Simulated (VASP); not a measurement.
# AlAs in VASP: a series of runs, part 2 of 3

VASP 6.6.1. The steps go on from the part before.

### Step 3. Single point, PBE+D3(BJ) (layers slid over each other)

Input file INCAR:

```
SYSTEM = AlAs
PREC = Accurate
ENCUT = 400
EDIFF = 1E-6
ISMEAR = 0
SIGMA = 0.05
LREAL = .FALSE.
LASPH = .TRUE.
NELM = 120
ALGO = Normal
ISIF = 2
LWAVE = .FALSE.
LCHARG = .FALSE.
LDIPOL = .TRUE.
IDIPOL = 3
DIPOL = 0.5 0.5 0.391
GGA = PE
IVDW = 12
NBANDS = 16
GGA_COMPAT = .FALSE.
NELMDL = -8
```

Input file KPOINTS:

```
Automatic mesh
0
G
  9 9 1
  0 0 0
```

Input file POSCAR:

```
AlAs
1.0
    4.0381638196      0.0000000000      0.0000000000
   -2.0190819098      3.4971524524      0.0000000000
    0.0000000000      0.0000000000     18.4172774201
Al As
2 2
Direct
    0.3333333333      0.6666666667      0.2692384220
    1.4444444444     -0.4444444444      0.5368479387
    0.6666666667      0.3333333333      0.2443357885
    1.1111111111     -0.1111111111      0.5119453052
```

Potentials or basis: VASP PAW PBE potentials, release 64 (Al, As).

On the command line:

```console
$ cat potpaw_PBE.64/Al/POTCAR potpaw_PBE.64/As/POTCAR > POTCAR
$ mpirun -np 1 vasp_std > vasp.out
```

OUTCAR:

```text
SYSTEM = AlAs
   PREC = Accurate
   ENCUT = 400
   EDIFF = 1E-6
   ISMEAR = 0
   LREAL = .FALSE.
   LASPH = .TRUE.
   NELM = 120
   ISIF = 2
   GGA = PE
   IVDW = 12
   NELMDL = -8
 IVDW          = 12

 ion  position               nearest neighbor table
   1  0.333  0.667  0.269-   3 2.38   3 2.38   3 2.38
   2  0.444  0.556  0.537-   4 2.38   4 2.38   4 2.38
   3  0.667  0.333  0.244-   1 2.38   1 2.38   1 2.38
   4  0.111  0.889  0.512-   2 2.38   2 2.38   2 2.38

  LATTYP: Found a hexagonal cell.
 ALAT       =     4.0381638196
 C/A-ratio  =     4.5608049210

  Lattice vectors:

 A1 = (   4.0381638196,   0.0000000000,   0.0000000000)
 A2 = (  -2.0190819098,   3.4971524524,   0.0000000000)
 A3 = (   0.0000000000,   0.0000000000,  18.4172774201)

Analysis of symmetry for initial positions (statically):
=====================================================================
 Subroutine PRICEL returns:
 Original cell was already a primitive cell.

 Routine SETGRP: Setting up the symmetry group for a
 hexagonal supercell.

 Subroutine GETGRP returns: Found  2 space group operations
 (whereof  2 operations were pure point group operations)
 out of a pool of 24 trial point group operations.

The static configuration has the point symmetry C_1h.

Analysis of symmetry for dynamics (positions and initial velocities):
=====================================================================
 Subroutine PRICEL returns:
 Original cell was already a primitive cell.

 Routine SETGRP: Setting up the symmetry group for a
 hexagonal supercell.

 Subroutine GETGRP returns: Found  2 space group operations
 (whereof  2 operations were pure point group operations)
 out of a pool of 24 trial point group operations.

The dynamic configuration has the point symmetry C_1h.

 Subroutine INISYM returns: Found  2 space group operations
 (whereof  2 operations are pure point group operations),
 and found     1 'primitive' translations
[... 123 lines left out ...]
   GGA     = PE    functional components
   LHFCALC =     F    Hartree Fock is set to
   AEXX    =    0.0000 exact exchange contribution
   IVDW    =    12    specifies the selected vdW correction
   LEPSILON=     F    determine dielectric tensor
   LRPA    =     F    only Hartree local field effects (RPA)
 non-spin polarized calculation
 Gauss-broadening in eV      SIGMA  =   0.05
  energy-cutoff  :      400.00
  volume of cell :      260.09
 maximum number of plane-waves:      4789
   NGX = 13   NGY = 13   NGZ = 61

 number of electron      16.0000000 magnetization

 dipolmoment           0.000000      0.000000     -0.127563 electrons x Angstroem

 Free energy of the ion-electron system (eV)
  ---------------------------------------------------
  ext. energy  EPLUGINS =         0.00000000
  ---------------------------------------------------
  free energy    TOTEN  =       -16.77166041 eV

  energy without entropy =      -16.77166041  energy(sigma->0) =      -16.77166041

 E-fermi :  -1.4156     XC(G=0):  -4.1965

 val. band max:       -1.6638605159   @ k =   0.3333   0.3333   0.0000
 cond. band min:      -0.6884646856   @ k =   0.0000   0.0000   0.0000
 fundamental gap:      0.9753958302
 Fermi energy:        -1.4155975582

 k-point     1 :       0.0000    0.0000    0.0000
  band No.  band energies     occupation
      1     -13.3527      2.00000
      2     -12.5356      2.00000
      3      -4.6152      2.00000
      4      -3.6694      2.00000
      5      -3.0074      2.00000
      6      -3.0039      2.00000
[... 433 lines left out ...]
      3      -7.3741      2.00000
      4      -6.5554      2.00000
      5      -5.3041      2.00000
      6      -4.4904      2.00000
[... 8 lines left out ...]
     15       4.2110      0.00000
     16       4.7566      0.00000

 [... further k-points ...]

------------------------ aborting loop because EDIFF is reached ----------------------------------------

 vacuum level on the upper side and lower side of the slab       (xc-potential included)        -0.969         0.587

 Edisp (eV)   -0.63961

 E8    (eV) :    -0.2848

  FORCE on cell =-STRESS in cart. coord.  units (eV):
  Direction    XX          YY          ZZ          XY          YZ          ZX
  --------------------------------------------------------------------------------------
  -------------------------------------------------------------------------------------
  Total       0.03044     0.06299    -0.50657     0.02820    -0.01454     0.02518
  in kB       0.18749     0.38805    -3.12049     0.17369    -0.08956     0.15513
  external pressure =       -0.85 kB  Pullay stress =        0.00 kB

 VOLUME and BASIS-vectors are now :
 -----------------------------------------------------------------------------
  energy-cutoff  :      400.00
  volume of cell :      260.09
      direct lattice vectors                 reciprocal lattice vectors
     4.038163820  0.000000000  0.000000000     0.247637304  0.142973464  0.000000000
    -2.019081910  3.497152452  0.000000000     0.000000000  0.285946928  0.000000000
     0.000000000  0.000000000 18.417277420     0.000000000  0.000000000  0.054296842

 POSITION                                       TOTAL-FORCE (eV/Angst)
 -----------------------------------------------------------------------------------
     -0.00000      2.33143      4.95864        -0.008377      0.004836      0.074285
      0.67303      1.94286      9.88728         0.005231     -0.003020     -0.027881
      2.01908      1.16572      4.50000         0.003012     -0.001739      0.028680
     -1.34605      3.10858      9.42864         0.000135     -0.000078     -0.075083
 -----------------------------------------------------------------------------------
    total drift:                                0.000023     -0.000013      0.000039

  FREE ENERGIE OF THE ION-ELECTRON SYSTEM (eV)
  ---------------------------------------------------
  free  energy   TOTEN  =       -17.4112686092 eV

  energy  without entropy=      -17.4112686092  energy(sigma->0) =      -17.41126861

 vacuum level on the upper side and lower side of the slab         2.191         3.858
```

OSZICAR:

```text
N       E                     dE             d eps       ncg     rms          rms(c)
DAV:   1     0.615552448960E+02    0.61555E+02   -0.41504E+03   800   0.567E+02
DAV:   2    -0.105077921857E+02   -0.72063E+02   -0.64348E+02  1096   0.110E+02
DAV:   3    -0.174801190643E+02   -0.69723E+01   -0.68869E+01  1128   0.373E+01
[... 15 lines left out ...]
DAV:  19    -0.167715359880E+02   -0.60990E-04   -0.27660E-06  1128   0.696E-03    0.321E-03
DAV:  20    -0.167716344187E+02   -0.98431E-04   -0.64321E-06  1008   0.912E-03    0.147E-03
DAV:  21    -0.167716504322E+02   -0.16013E-04   -0.11037E-06  1032   0.327E-03    0.844E-04
DAV:  22    -0.167716595699E+02   -0.91377E-05   -0.33297E-07   864   0.225E-03    0.574E-04
DAV:  23    -0.167716604146E+02   -0.84471E-06   -0.49192E-08   944   0.837E-04
   1 F= -.17411269E+02 E0= -.17411269E+02  d E =-.136751E-13
```

stdout:

```text
POSCAR found type information on POSCAR AlAs
 POSCAR found :  2 types and       4 ions
 scaLAPACK will be used
 LDA part: xc-table for (Slater+PW92), standard interpolation
 POSCAR, INCAR and KPOINTS ok, starting setup
 FFT: planning ... GRIDC
 FFT: planning ... GRID_SOFT
 FFT: planning ... GRID
 WAVECAR not read
 entering main loop
```

Run time: 2.3 min. Hardware: 1 thread of Intel Xeon 8481C, shared host; peak memory 0.32 GiB.

Results:

```
Free energy                : -17.4113 eV
Largest force              : 0.075 eV/Å
Band gap on the k mesh     : 0.98 eV (least direct gap 1.27 eV)
Dispersion energy per atom : -0.160 eV
```

Forces on the atoms (eV/Å):
```
Al  -0.008  0.005  0.074
Al   0.005 -0.003 -0.028
As   0.003 -0.002  0.029
As   0.000  0.000 -0.075
```

Levels at points of the mesh, in eV from the valence-band top:
```csv
k point,band 5,band 6,band 7,band 8,band 9,band 10,band 11,band 12
"(0.00, 0.00, 0.00)",-1.34,-1.34,-0.53,-0.53,0.98,1.86,2.93,3.96
```

Caveat: the cell differs from its parent crystal (layers slid over each other).

(Part 2 of 3 ends here.)
